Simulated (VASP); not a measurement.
# Ag (I4/mmm) in VASP: notebook

Ag is run at these levels: PBE; tasks: single point, relaxation of cell and atoms.

All numbers are computed with VASP 6.6.1; they aren't measurements. Logs are shortened: lines on timing, memory, paths and dates and some standing lists are left out, and cuts for length are marked.

## Step 1: The cell of the first run

Symmetry: I4/mmm, No. 139, tetragonal system. Conventional cell: a = 3.145 Å, b = 3.145 Å, c = 2.940 Å, α = 90.00°, β = 90.00°, γ = 90.00°. Ag (site symmetry 4/mmm) has 14 Ag at 2.67 to 3.14 Å within 3.5 Å.

## Step 2: Single point, PBE

Input file INCAR:

```
ALGO = Normal
EDIFF = 1E-6
ENCUT = 520
GGA = PE
ISIF = 2
ISMEAR = 0
LASPH = T
LCHARG = T
LELF = T
LREAL = F
LVHAR = T
LWAVE = F
NBANDS = 12
NELM = 60
PREC = Accurate
SIGMA = 0.1
```

Input file KPOINTS:

```
k-points
0
Gamma
  8 8 8
```

Input file POSCAR:

```
Ag
1.0
   -1.5724894136      1.5724894136      1.4702072501
    1.5724894136     -1.5724894136      1.4702072501
    1.5724894136      1.5724894136     -1.4702072501
Ag
1
Direct
    0.0000000000      0.0000000000      0.0000000000
```

Potentials or basis: VASP PAW PBE potentials, release 64 (Ag).

Run with:

```bash
$ cat potpaw_PBE.64/Ag/POTCAR > POTCAR
$ mpirun -np 1 vasp_std > vasp.out
```

OUTCAR:

```text
EDIFF = 1E-6
   ENCUT = 520
   GGA = PE
   ISIF = 2
   ISMEAR = 0
   LASPH = T
   LREAL = F
   NELM = 60
   PREC = Accurate

 ion  position               nearest neighbor table
   1  0.000  0.000  0.000-

  LATTYP: Found a body centered tetragonal cell.
 ALAT       =     3.1449788272
 C/A-ratio  =     0.9349552610

  Lattice vectors:

 A1 = (  -1.5724894136,   1.5724894136,   1.4702072501)
 A2 = (   1.5724894136,  -1.5724894136,   1.4702072501)
 A3 = (   1.5724894136,   1.5724894136,  -1.4702072501)

Analysis of symmetry for initial positions (statically):
=====================================================================
 Subroutine PRICEL returns:
 Original cell was already a primitive cell.

 Routine SETGRP: Setting up the symmetry group for a
 body centered tetragonal supercell.

 Subroutine GETGRP returns: Found 16 space group operations
 (whereof 16 operations were pure point group operations)
 out of a pool of 16 trial point group operations.

The static configuration has the point symmetry D_4h.

Analysis of symmetry for dynamics (positions and initial velocities):
=====================================================================
 Subroutine PRICEL returns:
 Original cell was already a primitive cell.

 Routine SETGRP: Setting up the symmetry group for a
 body centered tetragonal supercell.

 Subroutine GETGRP returns: Found 16 space group operations
 (whereof 16 operations were pure point group operations)
 out of a pool of 16 trial point group operations.

The dynamic configuration has the point symmetry D_4h.

 Subroutine INISYM returns: Found 16 space group operations
 (whereof 16 operations are pure point group operations),
 and found     1 'primitive' translations

----------------------------------------------------------------------------------------

                                     Primitive cell

  volume of cell :      14.5417

  direct lattice vectors                    reciprocal lattice vectors
    -1.572489414  1.572489414  1.470207250     0.000000000  0.317967164  0.340088107
     1.572489414 -1.572489414  1.470207250     0.317967164  0.000000000  0.340088107
     1.572489414  1.572489414 -1.470207250     0.317967164  0.317967164  0.000000000

  length of vectors
     2.665887333  2.665887333  2.665887333     0.465578176  0.465578176  0.449673476

  position of ions in fractional coordinates (direct lattice)
     0.000000000  0.000000000  0.000000000

  ion indices of the primitive-cell ions
   primitive index   ion index
                 1           1

----------------------------------------------------------------------------------------

 KPOINTS: k-points

Automatic generation of k-mesh.
 Grid dimensions read from file:
 generate k-points for:    8    8    8

 Generating k-lattice:

  Cartesian coordinates                     Fractional coordinates (reciprocal lattice)
     0.000000000  0.039745896  0.042511013     0.125000000  0.000000000  0.000000000
     0.039745896  0.000000000  0.042511013     0.000000000  0.125000000  0.000000000
     0.039745896  0.039745896  0.000000000     0.000000000  0.000000000  0.125000000

  Length of vectors
     0.058197272  0.058197272  0.056209185

  Shift w.r.t. Gamma in fractional coordinates (k-lattice)
     0.000000000  0.000000000  0.000000000

 Subroutine IBZKPT returns following result:
 ===========================================

 Found     59 irreducible k-points:

 Following reciprocal coordinates:
            Coordinates               Weight
  0.000000  0.000000  0.000000      1.000000
  0.125000 -0.000000  0.000000      8.000000
  0.250000 -0.000000  0.000000      8.000000
  0.375000 -0.000000  0.000000      8.000000
  0.500000 -0.000000  0.000000      4.000000
  0.125000  0.125000  0.000000      8.000000
[... 16 lines left out ...]
  0.250000  0.125000  0.125000     16.000000
  0.375000  0.125000  0.125000      8.000000
 [... further k-points ...]
   k-points           NKPTS =     59   k-points in BZ     NKDIM =     59   number of bands    NBANDS=     12
   number of dos      NEDOS =    301   number of ions     NIONS =      1
   total plane-waves  NPLWV =   8000
   dimension x,y,z NGX =    20 NGY =   20 NGZ =   20
   dimension x,y,z NGXF=    40 NGYF=   40 NGZF=   40
   ions per type =               1
   NGX,Y,Z   is equivalent  to a cutoff of  12.47, 12.47, 12.47 a.u.
   NGXF,Y,Z  is equivalent  to a cutoff of  24.94, 24.94, 24.94 a.u.
 SYSTEM =  unknown system
   PREC   = accura    normal or accurate (medium, high low for compatibility)
   ISTART =      0    job   : 0-new  1-cont  2-samecut
   ICHARG =      2    charge: 1-file 2-atom 10-const
   ISPIN  =      1    spin polarized calculation?
   LNONCOLLINEAR =      F non collinear calculations
   LSORBIT =      F    spin-orbit coupling
   LASPH  =      T    aspherical Exc in radial PAW
   ENCUT  =  520.0 eV  38.22 Ry    6.18 a.u.   4.96  4.96  4.96*2*pi/ulx,y,z
   NELM   =     60;   NELMIN=  2; NELMDL= -5     # of ELM steps
   EDIFF  = 0.1E-05   stopping-criterion for ELM
   LREAL  =      F    real-space projection
   EDIFFG = 0.1E-04   stopping-criterion for IOM
   NSW    =      0    number of steps for IOM
   IBRION =     -1    ionic relax: 0-MD 1-quasi-New 2-CG
   NFREE  =      0    steps in history (QN), initial steepest desc. (CG)
   ISIF   =      2    stress and relaxation
   ISYM   =      2    0-nonsym 1-usesym 2-fastsym
   POTIM  = 0.5000    time-step for ionic-motion
   TEBEG  =    0.0;   TEEND  =   0.0 temperature during run
   PSTRESS=    0.0 pullay stress
   NELECT =      11.0000    total number of electrons
   NUPDOWN=      -1.0000    fix difference up-down
   EMIN   =  10.00;   EMAX   =-10.00  energy-range for DOS
   EFERMI =   0.00;   METHOD = LEGACY
   ISMEAR =     0;   SIGMA  =   0.10  broadening in eV -4-tet -1-fermi 0-gaus
   EFERMI_NEDOS =   21; number of points for ismear=-14 and -15
   IALGO  =     38    algorithm
   IMIX   =      4    mixing-type and parameters
     AMIX     =   0.40;   BMIX     =  1.00
     AMIX_MAG =   1.60;   BMIX_MAG =  1.00
  volume/ion in A,a.u.               =      14.54        98.13
  Fermi-wavevector in a.u.,A,eV,Ry     =   1.491653  2.818815 30.273341  2.225028
  Thomas-Fermi vector in A             =   2.604280
   LORBIT       =      0    0 simple, 1 ext, 2 COOP (PROOUT), +10 PAW based schemes
   GGA     = PE    functional components
   LHFCALC =     F    Hartree Fock is set to
   AEXX    =    0.0000 exact exchange contribution
   IVDW    =     0    specifies the selected vdW correction
   LEPSILON=     F    determine dielectric tensor
   LRPA    =     F    only Hartree local field effects (RPA)
 non-spin polarized calculation
 Gauss-broadening in eV      SIGMA  =   0.10
  energy-cutoff  :      520.00
  volume of cell :       14.54
 maximum number of plane-waves:       402
   NGX =  9   NGY =  9   NGZ =  9

 number of electron      11.0000001 magnetization

 Free energy of the ion-electron system (eV)
  ---------------------------------------------------
  ext. energy  EPLUGINS =         0.00000000
  ---------------------------------------------------
  free energy    TOTEN  =        -2.34950390 eV

  energy without entropy =       -2.34502271  energy(sigma->0) =       -2.34726330

 E-fermi :  11.0231     XC(G=0): -13.1885

 val. band max:       11.0181306797   @ k =  -0.3750   0.3750   0.2500
 cond. band min:      11.0445792382   @ k =   0.5000   0.1250   0.0000
 fundamental gap:      0.0264485585
 Fermi energy:        11.0230532816

 k-point     1 :       0.0000    0.0000    0.0000
  band No.  band energies     occupation
      1       1.8425      2.00000
      2       4.9865      2.00000
      3       5.4122      2.00000
      4       5.4122      2.00000
      5       6.6893      2.00000
      6       7.1868      2.00000
      7      28.8703      0.00000
      8      28.8703      0.00000
      9      30.2955      0.00000
     10      37.1499      0.00000
     11      37.4146      0.00000
     12      37.6922      0.00000

 k-point     2 :       0.1250   -0.0000    0.0000
  band No.  band energies     occupation
      1       2.4255      2.00000
      2       4.9686      2.00000
      3       5.4023      2.00000
      4       5.6273      2.00000
      5       6.7169      2.00000
      6       7.0542      2.00000
      7      28.4893      0.00000
      8      29.3316      0.00000
      9      29.4556      0.00000
     10      34.4919      0.00000
     11      35.0911      0.00000
     12      35.3560      0.00000

 k-point     3 :       0.2500   -0.0000    0.0000
  band No.  band energies     occupation
      1       3.5180      2.00000
      2       4.6046      2.00000
      3       5.8245      2.00000
      4       6.5836      2.00000
      5       6.8256      2.00000
      6       7.0013      2.00000
      7      24.6746      0.00000
      8      27.2317      0.00000
      9      30.5309      0.00000
     10      31.3490      0.00000
     11      33.4832      0.00000
     12      35.5677      0.00000

 k-point     4 :       0.3750   -0.0000    0.0000
  band No.  band energies     occupation
      1       3.4736      2.00000
      2       4.2258      2.00000
      3       6.8830      2.00000
      4       7.2465      2.00000
      5       7.7655      2.00000
      6       8.2921      2.00000
      7      19.5066      0.00000
      8      25.1938      0.00000
      9      27.6435      0.00000
     10      32.2476      0.00000
     11      33.7352      0.00000
     12      37.6908      0.00000

 k-point     5 :       0.5000   -0.0000    0.0000
  band No.  band energies     occupation
      1       3.2894      2.00000
      2       4.0743      2.00000
      3       6.9140      2.00000
      4       7.3927      2.00000
      5       8.3351      2.00000
      6      10.5588      2.00000
      7      16.3633      0.00000
      8      24.4109      0.00000
      9      26.3431      0.00000
     10      32.7451      0.00000
     11      34.1327      0.00000
     12      37.0224      0.00000
[... 228 lines left out ...]
      1       3.3131      2.00000
      2       4.5441      2.00000
      3       6.5735      2.00000
      4       7.0214      2.00000
      5       8.2741      2.00000
      6      10.0772      2.00000
      7      15.5941      0.00000
      8      25.4133      0.00000
      9      28.1247      0.00000
     10      33.9334      0.00000
     11      35.4871      0.00000
     12      36.0051      0.00000

 k-point    22 :       0.1250    0.1250    0.1250
  band No.  band energies     occupation
      1       4.3745      2.00000
      2       4.5472      2.00000
      3       4.7551      2.00000
      4       6.8658      2.00000
      5       6.9837      2.00000
      6       8.3091      2.00000
      7      24.1283      0.00000
      8      24.8781      0.00000
      9      25.6722      0.00000
     10      32.2055      0.00000
     11      38.6592      0.00000
     12      39.7574      0.00000

 k-point    23 :       0.2500    0.1250    0.1250
  band No.  band energies     occupation
      1       4.1325      2.00000
      2       4.3162      2.00000
      3       5.7884      2.00000
      4       6.9866      2.00000
      5       7.2256      2.00000
      6      10.9529      1.67901
      7      19.9922      0.00000
      8      22.6653      0.00000
      9      23.2268      0.00000
     10      33.8946      0.00000
     11      38.4381      0.00000
     12      39.2133      0.00000

 k-point    24 :       0.3750    0.1250    0.1250
  band No.  band energies     occupation
      1       3.9516      2.00000
      2       4.1884      2.00000
      3       6.4267      2.00000
      4       7.0039      2.00000
      5       7.3708      2.00000
      6      13.4932      0.00000
      7      16.4942      0.00000
      8      22.1985      0.00000
      9      22.3327      0.00000
     10      34.4719      0.00000
     11      38.4398      0.00000
     12      38.4777      0.00000

 [... further k-points ...]

------------------------ aborting loop because EDIFF is reached ----------------------------------------

  FORCE on cell =-STRESS in cart. coord.  units (eV):
  Direction    XX          YY          ZZ          XY          YZ          ZX
  --------------------------------------------------------------------------------------
  -------------------------------------------------------------------------------------
  Total        3.1517706      3.1517706      3.0964745      0.0000000     -0.0000000     -0.0000000
  in kB      347.2571282    347.2571282    341.1646883      0.0000000     -0.0000000     -0.0000000
  external PRESSURE =     345.2263149 kB  Pullay stress =       0.0000000 kB

 VOLUME and BASIS-vectors are now :
 -----------------------------------------------------------------------------
  energy-cutoff  :      520.00
  volume of cell :       14.54
      direct lattice vectors                 reciprocal lattice vectors
    -1.572489414  1.572489414  1.470207250     0.000000000  0.317967164  0.340088107
     1.572489414 -1.572489414  1.470207250     0.317967164  0.000000000  0.340088107
     1.572489414  1.572489414 -1.470207250     0.317967164  0.317967164  0.000000000

 POSITION                                       TOTAL-FORCE (eV/Angst)
 -----------------------------------------------------------------------------------
      0.00000      0.00000      0.00000         0.000000      0.000000     -0.000000
 -----------------------------------------------------------------------------------
    total drift:                                0.000000     -0.000000      0.000000

  FREE ENERGIE OF THE ION-ELECTRON SYSTEM (eV)
  ---------------------------------------------------
  free  energy   TOTEN  =        -2.3495038952 eV

  energy  without entropy=       -2.3450227122  energy(sigma->0) =       -2.34726330
```

Run time: 6.2 s. Hardware: 1 thread of Intel Xeon Platinum 8488C (Sapphire Rapids), shared host; peak memory 0.12 GiB.

Results:

```
Free energy : -2.3495 eV
Pressure    : 34.5 GPa
```

Stress tensor (GPa, compression positive):
```
34.73  0.00  0.00
 0.00 34.73  0.00
 0.00  0.00 34.12
```

Levels at points of the mesh, in eV from the Fermi level:
```csv
k point,band 2,band 3,band 4,band 5,band 6,band 7,band 8,band 9,band 10,band 11
"(0.00, 0.00, 0.00)",-6.04,-5.61,-5.61,-4.33,-3.84,17.85,17.85,19.27,26.13,26.39
"(0.50, 0.00, 0.00)",-6.95,-4.11,-3.63,-2.69,-0.46,5.34,13.39,15.32,21.72,23.11
"(0.50, 0.50, 0.00)",-6.48,-4.45,-4.00,-2.75,-0.95,4.57,14.39,17.10,22.91,24.46
"(0.50, 0.50, 0.50)",-7.71,-3.06,-3.06,-2.93,6.54,6.54,8.75,14.28,14.34,16.62
```

Caveat: the k points lie up to 0.37 Å⁻¹ apart.

(Part 1 of 2 ends here.)
